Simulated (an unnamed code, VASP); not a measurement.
## One calculation of MoSe2, two programs

```
CELL_PARAMETERS angstrom
3.27714 0.00000 0.00000
-1.63857 2.83809 0.00000
0.00000 0.00000 25.47197
ATOMIC_POSITIONS crystal
Mo 0.66667 0.33333 0.87494
Mo 0.66667 0.33333 0.37504
Mo 0.33333 0.66667 0.62496
Mo 0.33333 0.66667 0.12506
Se 0.33333 0.66667 0.94067
Se 0.33333 0.66667 0.44076
Se 0.66667 0.33333 0.69069
Se 0.66667 0.33333 0.19078
Se 0.33333 0.66667 0.80922
Se 0.33333 0.66667 0.30931
Se 0.66667 0.33333 0.55924
Se 0.66667 0.33333 0.05933
```

Alike in both runs: functional PBE; dispersion D3(BJ); k mesh 12 × 12 × 1; occupations gaussian, width 0.02 eV; no spin polarisation.

The unnamed code relaxed the structure, and its values are those at the end. VASP's run is a single point on that final structure, the one shown.

```csv
,VASP,unnamed code
version,VASP 6.6.1,unnamed code
potentials or method,"VASP PAW PBE potentials, release 64 (Mo_sv, Se)","scalar-relativistic, plane waves, PAW"
plane-wave cutoff (eV),500,420
valence electrons in the cell,104,184
```

VASP gave:

| Item | Value |
| --- | --- |
| gap on the k mesh at the Fermi level (eV) | 0.77 |
| least direct gap on the mesh (eV) | 1.46 |
| pressure (GPa) | 0.3 |
| rms of the force components (eV/Å) | 0.017 |

Problem. Estimate the unnamed code's values.

Solution. gap on the k mesh at the Fermi level (eV): 0.77; least direct gap on the mesh (eV): 1.46; pressure (GPa): 0.0; rms of the force components (eV/Å): 0.001.

VASP's potentials hold 104 valence electrons a cell and the unnamed code's 184, so a difference there can come from the potentials and not from the codes.

Run times:

|  | unnamed code | VASP |
| --- | --- | --- |
| wall time | 270 s | not given |
| run on | 4 threads | 1 core |
| processor | Intel Xeon 6975P-C (Granite Rapids) | virtual AMD Turin |
| launch command | `dft run input.yaml --threads 4 --pin off --max-ram 10240MiB --backend cpu --events-out ev --progress --plain --runs-dir out` | `mpirun -np 1 vasp_std > vasp.out` |

Each time is that of a single run on a host shared with other jobs, which can slow it. The unnamed code's time covers its whole relaxation, of 32 steps. The unnamed code was a development build. These times show the scale of the cost.
